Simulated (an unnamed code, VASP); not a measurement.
# ZnO: VASP beside the unnamed code

```xyz
4
Lattice="3.2493 0.0000 0.0000 -1.6247 2.8140 0.0000 0.0000 0.0000 5.2057" Properties=species:S:1:pos:R:3 pbc="T T T"
Zn    1.6247    0.9380    0.0000
Zn    0.0000    1.8760    2.6029
O     0.0000    1.8760    4.5759
O     1.6247    0.9380    1.9730
```

Alike in both runs: task single point; functional PBE; k mesh 9 × 9 × 5; occupations gaussian, width 0.014 eV; no spin polarisation.

|  | VASP | unnamed code |
| --- | --- | --- |
| version | VASP 6.6.1 | unnamed code |
| potentials or method | VASP PAW PBE potentials, release 64 (Zn, O_h) | unnamed-code PAW |
| plane-wave cutoff (eV) | 1340 | 420 |
| valence electrons in the cell | 36 | 36 |

The unnamed code gave:

| Property | Result |
| --- | --- |
| gap on the k mesh at the Fermi level (eV) | 0.80 |
| least direct gap on the mesh (eV) | 0.80 |
| pressure (GPa) | 4.9 |
| traceless stress, the component that is largest in VASP (GPa) | 1.14 |
| rms of the force components (eV/Å) | 0.040 |

Q: Estimate VASP's values.

A: gap on the k mesh at the Fermi level (eV): 0.79; least direct gap on the mesh (eV): 0.79; pressure (GPa): 5.8; traceless stress, the component that is largest in VASP (GPa): 1.16; rms of the force components (eV/Å): 0.042.

Atom by atom the forces differ by 0.002 eV/Å (rms over components).

Noted on the unnamed code's run: odd divisions of the mesh miss points on the zone boundary, where band edges often lie, so the gap on the mesh can be too wide.

Cost of the runs:

- unnamed code: 6.1 s of wall time on 2 threads of an Intel Xeon at 2.5 GHz (Skylake/Cascade Lake), started by `dft run input.yaml --threads 2 --pin off --max-ram 5632MiB --backend cpu --events-out ev --progress --plain --runs-dir out`.

Each run was timed once on a shared host, so it is rough. A time includes anything else that the run computed. The unnamed code was a development build. These times show the scale of the cost.
